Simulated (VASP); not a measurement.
Input of a VASP 6.6.1 run:

Contents of INCAR:

```
PREC     = Accurate       # precision mode
ENCUT    = 520            # plane-wave cutoff, eV
EDIFF    = 1E-6           # SCF threshold, eV
ISMEAR   = -1             # smearing method
SIGMA    = 0.01           # smearing width, eV
LREAL    = F              # projectors in reciprocal space
LASPH    = T              # aspherical terms in the spheres
NELM     = 200            # most SCF steps
ALGO     = Normal         # electronic algorithm
ISIF     = 2              # what is computed and relaxed
LWAVE    = F              # write WAVECAR
LCHARG   = F              # write CHGCAR
ISPIN    = 2              # spin polarisation
MAGMOM   = 0 0.05 0 0 0.06 0 0 0.03 0.02 0 0.01 0.01 0 0 0.02 0.01 0 0 0 0.01 0 0 0.01 # initial moments
LORBIT   = 11             # projections on sites
NUPDOWN  = 1.0            # fixed moment
LMAXMIX  = 4              # l up to which the mixer works
GGA      = PE             # functional
NBANDS   = 106            # bands
GGA_COMPAT= F
```

KPOINTS

```
regular mesh
0
Gamma
  1 1 1
```

File POSCAR:

```
YHf7O15
1.0
   -0.8929106187      5.2124939765      5.2775973300
    4.2687115496      0.0000000000      5.2725637241
    5.1616221682      5.2124939765     -0.0050336059
Hf Y O
7 1 15
Direct
    0.4429243974      0.2637999772      0.0120570222
    0.9501739582      0.7742913331      0.5147903202
    0.0068069652      0.7785390019      0.9520867804
    0.5118497975      0.2792375641      0.4421140349
    0.0657369406      0.2305341249      0.4843176803
    0.5541555205      0.7337959615      0.9862903783
    0.9845764178      0.2243107376      0.0557856897
    0.4875594265      0.7196694029      0.5529167249
    0.1286893167      0.8490844327      0.6117604011
    0.6422193623      0.3322823766      0.1009394047
    0.1015477701      0.4175356599      0.1366819876
    0.6229962079      0.9063690683      0.6296654957
    0.3587264399      0.6520217668      0.9085557340
    0.8684430741      0.1618804409      0.3942631389
    0.3876463051      0.1015473015      0.3590768057
    0.8962055164      0.5809849637      0.8612856520
    0.2983070853      0.0251535721      0.0505856437
    0.0336511619      0.1329712748      0.8004271431
    0.5625264419      0.6012633191      0.2919522016
    0.1900290477      0.4723134875      0.4626162869
    0.6962191536      0.9650575139      0.9606708161
    0.4599233304      0.3603577490      0.7006851866
    0.9488790173      0.8761276063      0.2047683217
```

Potentials or basis: VASP PAW PBE potentials, release 64 (Hf_pv, Y_sv, O).

Launch:

```bash
$ cat potpaw_PBE.64/Hf_pv/POTCAR potpaw_PBE.64/Y_sv/POTCAR potpaw_PBE.64/O/POTCAR > POTCAR
$ mpirun -np 1 vasp_gam > vasp.out
```

Question: Estimate the pressure.

Answer: -0.4 GPa.

Question: Estimate the largest force.

Answer: 0.524 eV/Å.

Stress tensor (GPa, compression positive):
```
-0.67 -0.45  1.75
-0.45  0.89  0.26
 1.75  0.26 -1.49
```

Caveat: the k points lie up to 1.11 Å⁻¹ apart, too coarse for converged energies, forces and pressures; the total moment is fixed, so each spin has its own Fermi level and the state may be an excited one.

The PBE single point behind this (23 atoms in its input) needed 2.4 min of wall time on one MPI rank of Intel Xeon 8481C. The host was shared with other jobs.
